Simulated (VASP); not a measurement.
# Al2BN3 (I-4m2) in VASP: notebook, part 2 of 2

VASP 6.6.1. Earlier steps stand in the parts before.

## Step 3: Relaxation of cell and atoms, PBE

This run uses another cell than the first one, of 11.64 Å³/atom.

Contents of INCAR:

```
  ALGO = Normal
  EDIFF = 1E-6
  EDIFFG = -0.04
  ENCUT = 600
  GGA = PE
  IBRION = 2
  ISIF = 3
  ISMEAR = 0
  LASPH = T
  LCHARG = F
  LREAL = F
  LWAVE = F
  NELM = 60
  NSW = 90
  PREC = Accurate
  SIGMA = 0.1
```

Contents of KPOINTS:

```
k-points
0
Gamma
  8 8 8
```

Contents of POSCAR:

```
Al2BN3
1.0
   -1.6023043300      1.6023043300      6.7980015300
    1.6023043300     -1.6023043300      6.7980015300
    1.6023043300      1.6023043300     -6.7980015300
Al B N
2 1 3
Direct
    0.6666666700      0.6666666700      0.0000000000
    0.3333333300      0.3333333300      0.0000000000
    0.0000000000      0.0000000000      0.0000000000
    0.4166666700      0.9166666700      0.5000000000
    0.0833333300      0.5833333300      0.5000000000
    0.7500000000      0.2500000000      0.5000000000
```

Potentials or basis: VASP PAW PBE potentials, release 64 (Al, B, N).

On the command line:

```console
cat potpaw_PBE.64/Al/POTCAR potpaw_PBE.64/B/POTCAR potpaw_PBE.64/N/POTCAR > POTCAR
mpirun -np 1 vasp_std > vasp.out
```

OUTCAR:

```text
EDIFF = 1E-6
   EDIFFG = -0.04
   ENCUT = 600
   GGA = PE
   IBRION = 2
   ISIF = 3
   ISMEAR = 0
   LASPH = T
   LREAL = F
   NELM = 60
   NSW = 90
   PREC = Accurate

 ion  position               nearest neighbor table
   1  0.667  0.667  0.000-   6 1.96   6 1.96   5 1.96   5 1.96   2 3.20   2 3.20   2 3.20   2 3.20

   2  0.333  0.333  0.000-   6 1.96   6 1.96   4 1.96   4 1.96   1 3.20   1 3.20   1 3.20   1 3.20

   3  0.000  0.000  0.000-   4 1.96   5 1.96   5 1.96   4 1.96
   4  0.417  0.917  0.500-   3 1.96   3 1.96   2 1.96   2 1.96
   5  0.083  0.583  0.500-   3 1.96   3 1.96   1 1.96   1 1.96
   6  0.750  0.250  0.500-   1 1.96   2 1.96   2 1.96   1 1.96

  LATTYP: Found a body centered tetragonal cell.
 ALAT       =     3.2046086600
 C/A-ratio  =     4.2426406786

  Lattice vectors:

 A1 = (  -1.6023043300,   1.6023043300,   6.7980015300)
 A2 = (   1.6023043300,  -1.6023043300,   6.7980015300)
 A3 = (   1.6023043300,   1.6023043300,  -6.7980015300)

Analysis of symmetry for initial positions (statically):
=====================================================================
 Subroutine PRICEL returns:
 Original cell was already a primitive cell.

 Routine SETGRP: Setting up the symmetry group for a
 body centered tetragonal supercell.

 Subroutine GETGRP returns: Found  8 space group operations
 (whereof  8 operations were pure point group operations)
 out of a pool of 16 trial point group operations.

The static configuration has the point symmetry D_2d.

Analysis of symmetry for dynamics (positions and initial velocities):
=====================================================================
 Subroutine PRICEL returns:
 Original cell was already a primitive cell.

 Routine SETGRP: Setting up the symmetry group for a
 body centered tetragonal supercell.

 Subroutine GETGRP returns: Found  8 space group operations
 (whereof  8 operations were pure point group operations)
 out of a pool of 16 trial point group operations.

The dynamic configuration has the point symmetry D_2d.

 Subroutine INISYM returns: Found  8 space group operations
 (whereof  8 operations are pure point group operations),
 and found     1 'primitive' translations

----------------------------------------------------------------------------------------

                                     Primitive cell

  volume of cell :      69.8122

  direct lattice vectors                    reciprocal lattice vectors
    -1.602304330  1.602304330  6.798001530     0.000000000  0.312050583  0.073551028
     1.602304330 -1.602304330  6.798001530     0.312050583  0.000000000  0.073551028
     1.602304330  1.602304330 -6.798001530     0.312050583  0.312050583  0.000000000

  length of vectors
     7.165722792  7.165722792  7.165722792     0.320601497  0.320601497  0.441306166

  position of ions in fractional coordinates (direct lattice)
     0.666666670  0.666666670  0.000000000
     0.333333330  0.333333330  0.000000000
     0.000000000  0.000000000  0.000000000
     0.416666670  0.916666670  0.500000000
     0.083333330  0.583333330  0.500000000
     0.750000000  0.250000000  0.500000000

  ion indices of the primitive-cell ions
   primitive index   ion index
                 1           1
                 2           2
                 3           3
[... 73 lines left out ...]
   ENCUT  =  600.0 eV  44.10 Ry    6.64 a.u.  14.31 14.31 14.31*2*pi/ulx,y,z
   NELM   =     60;   NELMIN=  2; NELMDL= -5     # of ELM steps
   EDIFF  = 0.1E-05   stopping-criterion for ELM
   LREAL  =      F    real-space projection
   EDIFFG = -.4E-01   stopping-criterion for IOM
   NSW    =     90    number of steps for IOM
   IBRION =      2    ionic relax: 0-MD 1-quasi-New 2-CG
   NFREE  =      1    steps in history (QN), initial steepest desc. (CG)
   ISIF   =      3    stress and relaxation
   ISYM   =      2    0-nonsym 1-usesym 2-fastsym
   POTIM  = 0.5000    time-step for ionic-motion
   TEBEG  =    0.0;   TEEND  =   0.0 temperature during run
   PSTRESS=    0.0 pullay stress
   NELECT =      24.0000    total number of electrons
   NUPDOWN=      -1.0000    fix difference up-down
   EMIN   =  10.00;   EMAX   =-10.00  energy-range for DOS
   EFERMI =   0.00;   METHOD = LEGACY
   ISMEAR =     0;   SIGMA  =   0.10  broadening in eV -4-tet -1-fermi 0-gaus
   EFERMI_NEDOS =   21; number of points for ismear=-14 and -15
   IALGO  =     38    algorithm
   IMIX   =      4    mixing-type and parameters
     AMIX     =   0.40;   BMIX     =  1.00
     AMIX_MAG =   1.60;   BMIX_MAG =  1.00
  volume/ion in A,a.u.               =      11.64        78.52
  Fermi-wavevector in a.u.,A,eV,Ry     =   1.146836  2.167207 17.894843  1.315234
  Thomas-Fermi vector in A             =   2.283519
   LORBIT       =      0    0 simple, 1 ext, 2 COOP (PROOUT), +10 PAW based schemes
   GGA     = PE    functional components
   LHFCALC =     F    Hartree Fock is set to
   AEXX    =    0.0000 exact exchange contribution
   IVDW    =     0    specifies the selected vdW correction
   LEPSILON=     F    determine dielectric tensor
   LRPA    =     F    only Hartree local field effects (RPA)
 conjugate gradient relaxation of ions
 non-spin polarized calculation
 Gauss-broadening in eV      SIGMA  =   0.10
  energy-cutoff  :      600.00
  volume of cell :       69.81
 maximum number of plane-waves:      2350
 NGX is ok and might be reduce to    60

--------------------------------------- Ionic step        1  -------------------------------------------

 number of electron      24.0000000 magnetization

 Free energy of the ion-electron system (eV)
  ---------------------------------------------------
  ext. energy  EPLUGINS =         0.00000000
  ---------------------------------------------------
  free energy    TOTEN  =       -42.85573805 eV

  energy without entropy =      -42.85573805  energy(sigma->0) =      -42.85573805

------------------------ aborting loop because EDIFF is reached ----------------------------------------

  FORCE on cell =-STRESS in cart. coord.  units (eV):
  Direction    XX          YY          ZZ          XY          YZ          ZX
  --------------------------------------------------------------------------------------
  -------------------------------------------------------------------------------------
  Total      -13.4627157    -13.4627157    -14.3061501      0.0000000      0.0000000      0.0000000
  in kB     -308.9669286   -308.9669286   -328.3235973      0.0000000      0.0000000      0.0000000
  external PRESSURE =    -315.4191515 kB  Pullay stress =       0.0000000 kB
[... 101 lines left out ...]
  FREE ENERGIE OF THE ION-ELECTRON SYSTEM (eV)
  ---------------------------------------------------
  free  energy   TOTEN  =       -45.0382390640 eV

  energy  without entropy=      -45.0382390640  energy(sigma->0) =      -45.03823906

[... ionic steps 4 to 8 ...]

--------------------------------------- Ionic step        9  -------------------------------------------

 number of electron      24.0000001 magnetization

------------------------ aborting loop because EDIFF is reached ----------------------------------------
[... 75 lines left out ...]
--------------------------------------- Ionic step       11  -------------------------------------------

 number of electron      24.0000001 magnetization

 Free energy of the ion-electron system (eV)
  ---------------------------------------------------
  ext. energy  EPLUGINS =         0.00000000
  ---------------------------------------------------
  free energy    TOTEN  =       -45.54338188 eV

  energy without entropy =      -45.54338188  energy(sigma->0) =      -45.54338188

 E-fermi :   7.0441     XC(G=0): -11.3706

 val. band max:        6.5719999145   @ k =   0.0000   0.0000   0.0000
 cond. band min:       9.5601376981   @ k =   0.5000   0.5000  -0.0000
 fundamental gap:      2.9881377836
 Fermi energy:         7.0441455600

 k-point     1 :       0.0000    0.0000    0.0000
  band No.  band energies     occupation
      1     -10.1035      2.00000
      2      -8.0118      2.00000
      3      -7.3336      2.00000
      4       1.5985      2.00000
      5       1.7249      2.00000
      6       3.1410      2.00000
[... 433 lines left out ...]
      3      -6.7899      2.00000
      4      -0.6764      2.00000
      5       0.6755      2.00000
      6       1.3684      2.00000
[... 8 lines left out ...]
     15      14.0876      0.00000
     16      14.5331      0.00000

 [... further k-points ...]

------------------------ aborting loop because EDIFF is reached ----------------------------------------

  FORCE on cell =-STRESS in cart. coord.  units (eV):
  Direction    XX          YY          ZZ          XY          YZ          ZX
  --------------------------------------------------------------------------------------
  -------------------------------------------------------------------------------------
  Total        0.0077193      0.0077193     -0.0412983      0.0000000      0.0000000      0.0000000
  in kB        0.2294470      0.2294470     -1.2275394      0.0000000      0.0000000      0.0000000
  external PRESSURE =      -0.2562151 kB  Pullay stress =       0.0000000 kB
[... 21 lines left out ...]
  FREE ENERGIE OF THE ION-ELECTRON SYSTEM (eV)
  ---------------------------------------------------
  free  energy   TOTEN  =       -45.5433818763 eV

  energy  without entropy=      -45.5433818763  energy(sigma->0) =      -45.54338188

 reached required accuracy - stopping structural energy minimisation
```

CONTCAR:

```text
Al2BN3
   1.00000000000000
    -1.4534357069082156    1.4534357069082156    6.3790379199258327
     1.4534357069082156   -1.4534357069082156    6.3790379199258327
     1.4534357069082156    1.4534357069082156   -6.3790379199258327
  Al              B               N
     2     1     3
Direct
     0.6587532969161604    0.6587532969161604    0.0000000000000000
     0.3412467030838398    0.3412467030838398    0.0000000000000000
     0.0000000000000000    0.0000000000000000    0.0000000000000000
     0.4329721087881095    0.9329721087881097    0.5000000000000000
     0.0670278912118905    0.5670278912118903    0.5000000000000000
     0.7500000000000000    0.2500000000000000    0.5000000000000000

  0.00000000E+00  0.00000000E+00  0.00000000E+00
  0.00000000E+00  0.00000000E+00  0.00000000E+00
  0.00000000E+00  0.00000000E+00  0.00000000E+00
  0.00000000E+00  0.00000000E+00  0.00000000E+00
  0.00000000E+00  0.00000000E+00  0.00000000E+00
  0.00000000E+00  0.00000000E+00  0.00000000E+00
```

It took 17 min on 1 thread of Intel Xeon 6975P-C (Granite Rapids), shared host; peak memory 0.57 GiB.

Results:

```yaml
Free_energy: -45.5434 eV
Relaxed_volume: 8.98 Å³/atom
Relaxed_cell: a = 6.702 Å, b = 6.702 Å, c = 6.702 Å, α = 154.95°, β = 154.95°, γ = 35.72°
Space_group_after_relaxing_to_0.1_Å: I-4m2 (No. 119)
Energy_gained_by_relaxing: 447.9 meV/atom
Ionic_steps: 11
Pressure_after_relaxing: 0.0 GPa
Largest_force_after_relaxing: 0.024 eV/Å
Band_gap_on_the_k_mesh: 2.99 eV (least direct gap 3.25 eV)
```

Forces on the atoms (eV/Å):
```
Al   0.000  0.000  0.024
Al   0.000  0.000 -0.024
B    0.000  0.000  0.000
N    0.000  0.000 -0.006
N    0.000  0.000  0.006
N    0.000  0.000  0.000
```

The path:
| step | energy change (eV) | largest force (eV/Å) | pressure (GPa) | volume (Å³) |
| --- | --- | --- | --- | --- |
| 1 | 0.0000 | 2.2182 | -31.54 | 69.81 |
| 2 | -1.8621 | 2.8602 | 30.43 | 49.13 |
| 3 | -2.1825 | 2.8822 | 5.37 | 53.73 |
| 4 | -2.5993 | 1.2328 | 4.84 | 52.88 |
| 5 | -2.6108 | 1.2182 | 4.60 | 52.99 |
| 6 | -2.6404 | 1.1533 | -3.03 | 54.68 |
| 7 | -2.6762 | 0.1756 | -0.01 | 53.96 |
| 8 | -2.6853 | 0.0558 | -0.59 | 54.05 |
| 9 | -2.6867 | 0.0983 | -0.93 | 54.11 |
| 10 | -2.6871 | 0.0669 | 0.70 | 53.74 |
| 11 | -2.6876 | 0.0237 | -0.03 | 53.90 |

Final structure:
```
Al B N
1.0
    -1.45344    1.45344    6.37904
     1.45344   -1.45344    6.37904
     1.45344    1.45344   -6.37904
Al B N
2 1 3
Direct
  0.65875 0.65875 0.00000
  0.34125 0.34125 0.00000
  0.00000 0.00000 0.00000
  0.43297 0.93297 0.50000
  0.06703 0.56703 0.50000
  0.75000 0.25000 0.50000
```

Levels at points of the mesh, in eV from the valence-band top:
```csv
k point,band 9,band 10,band 11,band 12,band 13,band 14,band 15,band 16
"(0.00, 0.00, 0.00)",-1.34,-0.31,0.00,0.00,4.01,4.39,5.04,8.01
"(0.50, 0.00, 0.00)",-2.20,-1.06,-0.57,-0.39,5.76,7.42,8.00,8.46
"(0.50, 0.50, 0.00)",-3.73,-3.72,-2.85,-2.26,2.99,5.24,6.02,7.55
"(0.50, 0.50, 0.50)",-1.10,-1.10,-0.24,-0.24,3.01,5.56,6.50,8.16
```

Caveat: the volume moved by over 15 % at a fixed basis, so the end points are rough.

## Step 4: Relaxation of cell and atoms, PBE

Contents of INCAR:

```
SYSTEM = Al2BN3
PREC = Accurate
ENCUT = 600
EDIFF = 1E-7
ISMEAR = 0
SIGMA = 0.02
LREAL = .FALSE.
LASPH = .TRUE.
NELM = 60
ALGO = Normal
ISIF = 3
LWAVE = .FALSE.
LCHARG = .FALSE.
GGA = PE
IBRION = 2
NSW = 100
EDIFFG = -0.01
```

Contents of KPOINTS:

```
regular mesh
0
G
  12 12 12
  0 0 0
```

Contents of POSCAR:

```
Al2BN3
1.0
   -1.4541421029      1.4541421029      6.3808801067
    1.4541421029     -1.4541421029      6.3808801067
    1.4541421029      1.4541421029     -6.3808801067
Al B N
2 1 3
Direct
    0.6587987448      0.6587987448      0.0000000000
    0.3412012552      0.3412012552      0.0000000000
    0.0000000000      0.0000000000      0.0000000000
    0.4329598636      0.9329598636      0.5000000000
    0.0670401364      0.5670401364      0.5000000000
    0.7500000000      0.2500000000      0.5000000000
```

Potentials or basis: VASP PAW PBE potentials, release 64 (Al, B, N).

On the command line:

```console
cat potpaw_PBE.64/Al/POTCAR potpaw_PBE.64/B/POTCAR potpaw_PBE.64/N/POTCAR > POTCAR
mpirun -np 1 vasp_std > vasp.out
```

OUTCAR:

```text
SYSTEM = Al2BN3
   PREC = Accurate
   ENCUT = 600
   EDIFF = 1E-7
   ISMEAR = 0
   LREAL = .FALSE.
   LASPH = .TRUE.
   NELM = 60
   ISIF = 3
   GGA = PE
   IBRION = 2
   NSW = 100
   EDIFFG = -0.01

 ion  position               nearest neighbor table
   1  0.659  0.659  0.000-   6 1.86   6 1.86   5 1.87   5 1.87   2 3.11   2 3.11   2 3.11   2 3.11

   2  0.341  0.341  0.000-   6 1.86   6 1.86   4 1.87   4 1.87   1 3.11   1 3.11   1 3.11   1 3.11

   3  0.000  0.000  0.000-   4 1.69   5 1.69   5 1.69   4 1.69
   4  0.433  0.933  0.500-   3 1.69   3 1.69   2 1.87   2 1.87
   5  0.067  0.567  0.500-   3 1.69   3 1.69   1 1.87   1 1.87
   6  0.750  0.250  0.500-   2 1.86   1 1.86   2 1.86   1 1.86

  LATTYP: Found a body centered tetragonal cell.
 ALAT       =     2.9082842058
 C/A-ratio  =     4.3880719044

  Lattice vectors:

 A1 = (  -1.4541421029,   1.4541421029,   6.3808801067)
 A2 = (   1.4541421029,  -1.4541421029,   6.3808801067)
 A3 = (   1.4541421029,   1.4541421029,  -6.3808801067)

Analysis of symmetry for initial positions (statically):
=====================================================================
 Subroutine PRICEL returns:
 Original cell was already a primitive cell.

 Routine SETGRP: Setting up the symmetry group for a
[... 186 lines left out ...]
  Total       -0.1070164     -0.1070164     -0.1366105      0.0000000      0.0000000      0.0000000
  in kB       -3.1769241     -3.1769241     -4.0554624      0.0000000      0.0000000      0.0000000
  external PRESSURE =      -3.4697702 kB  Pullay stress =       0.0000000 kB
[... 67 lines left out ...]
--------------------------------------- Ionic step        3  -------------------------------------------

 number of electron      24.0000000 magnetization

 Free energy of the ion-electron system (eV)
  ---------------------------------------------------
  ext. energy  EPLUGINS =         0.00000000
  ---------------------------------------------------
  free energy    TOTEN  =       -45.51787600 eV

  energy without entropy =      -45.51787600  energy(sigma->0) =      -45.51787600

 E-fermi :   6.7183     XC(G=0): -11.3713

 val. band max:        6.5740875183   @ k =   0.0000   0.0000   0.0000
 cond. band min:       9.5592711504   @ k =   0.5000   0.5000   0.0000
 fundamental gap:      2.9851836321
 Fermi energy:         6.7182512260

 k-point     1 :       0.0000    0.0000    0.0000
  band No.  band energies     occupation
      1     -10.1007      2.00000
      2      -8.0143      2.00000
      3      -7.3305      2.00000
      4       1.6011      2.00000
      5       1.7289      2.00000
      6       3.1468      2.00000
[... 433 lines left out ...]
      3      -6.9463      2.00000
      4      -0.7880      2.00000
      5       0.3277      2.00000
      6       1.6661      2.00000
[... 8 lines left out ...]
     15      13.8664      0.00000
     16      14.5290      0.00000

 [... further k-points ...]

------------------------ aborting loop because EDIFF is reached ----------------------------------------

  FORCE on cell =-STRESS in cart. coord.  units (eV):
  Direction    XX          YY          ZZ          XY          YZ          ZX
  --------------------------------------------------------------------------------------
  -------------------------------------------------------------------------------------
  Total        0.0058559      0.0058559     -0.0040330      0.0000000      0.0000000      0.0000000
  in kB        0.1741029      0.1741029     -0.1199054      0.0000000      0.0000000      0.0000000
  external PRESSURE =       0.0761001 kB  Pullay stress =       0.0000000 kB
[... 21 lines left out ...]
  FREE ENERGIE OF THE ION-ELECTRON SYSTEM (eV)
  ---------------------------------------------------
  free  energy   TOTEN  =       -45.5178759993 eV

  energy  without entropy=      -45.5178759993  energy(sigma->0) =      -45.51787600

 reached required accuracy - stopping structural energy minimisation
```

It took 12 min on 1 thread of Intel Xeon 6975P-C (Granite Rapids), shared host; peak memory 0.53 GiB.

What came out:

| Quantity | Value |
| --- | --- |
| Free energy | -45.5179 eV |
| Relaxed volume | 8.98 Å³/atom |
| Relaxed cell | a = 6.700 Å, b = 6.700 Å, c = 6.700 Å, α = 154.94°, β = 154.94°, γ = 35.73° |
| Space group after relaxing (to 0.1 Å) | I-4m2 (No. 119) |
| Energy gained by relaxing | 0.0 meV/atom |
| Ionic steps | 3 |
| Pressure after relaxing | 0.0 GPa |
| Largest force after relaxing | 0.005 eV/Å |
| Band gap on the k mesh | 2.99 eV (least direct gap 3.25 eV) |

Forces on the atoms (eV/Å):
```
Al   0.000  0.000  0.005
Al   0.000  0.000 -0.005
B    0.000  0.000  0.000
N    0.000  0.000  0.001
N    0.000  0.000 -0.001
N    0.000  0.000  0.000
```

Final structure:
```yaml
crystal:
  lattice:
    - [-1.45347, 1.45347, 6.37713]
    - [1.45347, -1.45347, 6.37713]
    - [1.45347, 1.45347, -6.37713]
  atoms:
    - { symbol: Al, position: [0.65880, 0.65880, 0.00000] }
    - { symbol: Al, position: [0.34120, 0.34120, 0.00000] }
    - { symbol: B, position: [0.00000, 0.00000, 0.00000] }
    - { symbol: N, position: [0.43294, 0.93294, 0.50000] }
    - { symbol: N, position: [0.06706, 0.56706, 0.50000] }
    - { symbol: N, position: [0.75000, 0.25000, 0.50000] }
```

Levels at points of the mesh, in eV from the valence-band top:
| k point | band 8 | band 9 | band 10 | band 11 | band 12 | band 13 | band 14 | band 15 | band 16 |
| --- | --- | --- | --- | --- | --- | --- | --- | --- | --- |
| (0.00, 0.00, 0.00) | -1.35 | -1.35 | -0.31 | 0.00 | 0.00 | 4.01 | 4.39 | 5.04 | 8.01 |
| (0.50, 0.00, 0.00) | -2.39 | -2.20 | -1.06 | -0.58 | -0.38 | 5.77 | 7.43 | 8.00 | 8.46 |
| (0.50, 0.50, 0.00) | -3.77 | -3.73 | -3.72 | -2.85 | -2.26 | 2.99 | 5.24 | 6.03 | 7.55 |
| (0.50, 0.50, 0.50) | -1.85 | -1.10 | -1.10 | -0.24 | -0.24 | 3.01 | 5.56 | 6.50 | 8.16 |

A k mesh can miss the band edges.

## Step 5: The runs side by side

| task | cell | k mesh | cutoff (eV) | smearing | gap on the mesh (eV) | pressure (GPa) | relaxed volume (Å³/atom) | largest force (eV/Å) |
| --- | --- | --- | --- | --- | --- | --- | --- | --- |
| single point | a = 6.704 Å, angles 154.9, 154.9, 35.7°, 6 atoms, atomic positions A | 12 × 12 × 12 | 520 | gaussian 0.02 eV | 2.98 | -0.2 | - | 0.01 |
| relaxation of cell and atoms | relaxed from a = 7.166 Å, angles 154.2, 154.2, 36.9°, 6 atoms, atomic positions B | 8 × 8 × 8 | 600 | gaussian 0.1 eV | 2.99 | 0.0 | 8.98 | 0.02 |
| relaxation of cell and atoms | relaxed from a = 6.704 Å, angles 154.9, 154.9, 35.7°, 6 atoms, atomic positions A | 12 × 12 × 12 | 600 | gaussian 0.02 eV | 2.99 | 0.0 | 8.98 | - |

Alike in all rows: level PBE; potentials or basis VASP PAW PBE potentials, release 64 (Al, B, N); no spin polarisation.

Caveats: the volume moved by over 15 % at a fixed basis, so the end points are rough (at least some runs).

Total energies depend on the potentials used, so only differences within one code and one set of settings carry meaning.
